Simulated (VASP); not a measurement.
Set up this calculation in VASP 6.6.1, as the native input.

```
Task                   : single point
Functional             : PBE
Dispersion             : D3(BJ)
Potentials or basis    : VASP PAW PBE potentials, release 64 (Hf_pv, S)
Cutoff                 : 400 eV
k mesh                 : 9 × 9 × 1
Occupations            : gaussian, width 0.05 eV
Spin                   : no spin polarisation
Dipole correction      : yes
Further INCAR settings : ALGO = Normal; EDIFF = 1e-06; NBANDS = 31; ISYM = 0; NELMDL = -8
```

The structure of HfS2 lies in POSCAR:

```
HfS2
1.0
    3.5128936377      0.0000000000      0.0000000000
   -1.7564468188      3.0422551310      0.0000000000
    0.0000000000      0.0000000000     23.7800058593
Hf S
2 4
Direct
    0.0000000000      0.0000000000      0.2552565168
    0.6666666667      1.3333333333      0.5466779307
    0.3333333333      0.6666666667      0.3212784292
    0.3333333333      0.6666666667      0.1892346043
    0.3333333333      0.6666666667      0.6126998431
    0.3333333333      0.6666666667      0.4806560182
```

The input as run:

INCAR

```
ALGO = Normal
DIPOL = 0.5 0.5 0.401
EDIFF = 1E-6
ENCUT = 400
GGA = PE
GGA_COMPAT = False
IDIPOL = 3
ISIF = 2
ISMEAR = 0
ISYM = 0
IVDW = 12
LASPH = True
LCHARG = False
LDIPOL = True
LREAL = False
LWAVE = False
NBANDS = 31
NELM = 120
NELMDL = -8
PREC = Accurate
SIGMA = 0.05
```

KPOINTS

```
k-points
0
Gamma
  9 9 1
```

Potentials or basis: VASP PAW PBE potentials, release 64 (Hf_pv, S).

The run is started by

```console
$ cat potpaw_PBE.64/Hf_pv/POTCAR potpaw_PBE.64/S/POTCAR > POTCAR
$ mpirun -np 1 vasp_std > vasp.out
```

Results of the run:

The largest force is 0.062 eV/Å and the band gap on the k mesh is 0.92 eV (least direct gap 1.25 eV). The dispersion energy per atom is -0.264 eV.

Caveat: spin-orbit coupling is left out, which moves the levels of the heavy elements.

Wall time 9.1 min on 1 thread of Intel Xeon 8259CL (shared host), peak memory 0.39 GiB.
